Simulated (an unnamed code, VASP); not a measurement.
# Mg5SiN2 in VASP and in the unnamed code

```
CELL_PARAMETERS angstrom
2.01500 -5.29000 0.00000
2.01500 5.29000 0.00000
0.00000 0.00000 10.82000
ATOMIC_POSITIONS crystal
Mg 0.95200 0.04800 0.88300
Mg 0.95200 0.04800 0.61700
Mg 0.68800 0.31200 0.93000
Mg 0.68800 0.31200 0.57000
Mg 0.04800 0.95200 0.38300
Mg 0.04800 0.95200 0.11700
Mg 0.31200 0.68800 0.43000
Mg 0.31200 0.68800 0.07000
Mg 0.24000 0.76000 0.75000
Mg 0.76000 0.24000 0.25000
Si 0.81000 0.19000 0.75000
Si 0.19000 0.81000 0.25000
N 0.13500 0.86500 0.94000
N 0.13500 0.86500 0.56000
N 0.86500 0.13500 0.44000
N 0.86500 0.13500 0.06000
```

Alike in both runs: task relaxation of cell and atoms; functional PBE; k mesh 3 × 3 × 1; occupations gaussian, width 0.15 eV; no spin polarisation.

|  | VASP | unnamed code |
| --- | --- | --- |
| version | VASP 6.6.1 | unnamed code |
| potentials or method | VASP PAW PBE potentials, release 64 (Mg, Si, N) | scalar-relativistic, plane waves, PAW |
| plane-wave cutoff (eV) | 600 | 420 |
| valence electrons in the cell | 48 | 128 |

VASP gave:

| Item | Value |
| --- | --- |
| gap on the k mesh at the Fermi level, each at its own relaxed structure (eV) | none |
| relaxed volume (Å³/atom) | 17.59 |
| relaxed length of the cell vector where the two differ most in proportion (Å) | 13.494 |

**Question.** Estimate the unnamed code's values.

**Answer.** gap on the k mesh at the Fermi level, each at its own relaxed structure (eV): none; relaxed volume (Å³/atom): 17.69; relaxed length of the cell vector where the two differ most in proportion (Å): 13.703.

A gap of «none» marks a metal or a gap that the smearing closes. VASP's potentials hold 48 valence electrons a cell and the unnamed code's 128, so a difference there can come from the potentials and not from the codes.

The k mesh is coarse, so the values compare programs but aren't converged. Noted on VASP's run: the volume moved by over 15 %.

Cost of the runs:

|  | VASP | unnamed code |
| --- | --- | --- |
| wall time | not given | 74 s |
| run on | 1 core | 1 thread |
| processor | Intel Xeon 8259CL | Intel Xeon Platinum 8259CL (Skylake/Cascade Lake) |
| launch command | `mpirun -np 1 vasp_std > vasp.out` | `dft run input.yaml --threads 1 --pin off --max-ram 2560MiB --backend cpu --events-out ev --progress --plain --runs-dir out` |

Each run was timed once on a host shared with other jobs, which can slow it. The unnamed code's time covers its whole relaxation, of 14 steps. The unnamed code was a development build. These times show the scale of the cost.
